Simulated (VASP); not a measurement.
The system is TiN (rocksalt type).

```
CELL_PARAMETERS angstrom
0.00000 2.15443 2.15443
2.15443 0.00000 2.15443
2.15443 2.15443 0.00000
ATOMIC_POSITIONS crystal
Ti 0.00000 0.00000 0.00000
N 0.50000 0.50000 0.50000
```

| Property | Result |
| --- | --- |
| Program | VASP 6.6.1 |
| Task | relaxation of cell and atoms |
| Functional | PBE |
| Potentials or basis | VASP PAW PBE potentials, release 64 (Ti_sv, N) |
| Cutoff | 600 eV |
| k mesh | 17 × 17 × 17 |
| Occupations | fermi-dirac, width 0.08 eV |
| Spin | no spin polarisation |

At the start: pressure -10.6 GPa; volume 10.00 Å³/atom.

Question: Where does the relaxation end?

Answer: Over 4 steps the energy falls by 14.2 meV/atom and the volume is 9.59 Å³/atom (-4.1 %); space group Fm-3m (No. 225, to 0.1 Å) before and after.

Step by step:
```tsv
step	energy change (eV)	largest force (eV/Å)	pressure (GPa)	volume (Å³)
1	0.0000	0.0000	-10.60	20.00
2	0.0241	0.0000	17.11	18.15
3	-0.0283	0.0000	-0.15	19.19
4	-0.0283	0.0000	0.07	19.17
```

Final structure:
```yaml
crystal:
  lattice:
    - [0.00000, 2.12422, 2.12422]
    - [2.12422, 0.00000, 2.12422]
    - [2.12422, 2.12422, 0.00000]
  atoms:
    - { symbol: Ti, position: [0.00000, 0.00000, 0.00000] }
    - { symbol: N, position: [0.50000, 0.50000, 0.50000] }
```

Caveat: an odd number of electrons without spin polarisation forces a metal; a magnetic or distorted state may lie lower.

The PBE cell relaxation behind this (2 atoms in its input) took 4 min of wall time on one MPI rank of Intel Xeon 8481C. Launch command: `mpirun -np 1 vasp_std > vasp.out`. The host was shared with other jobs.
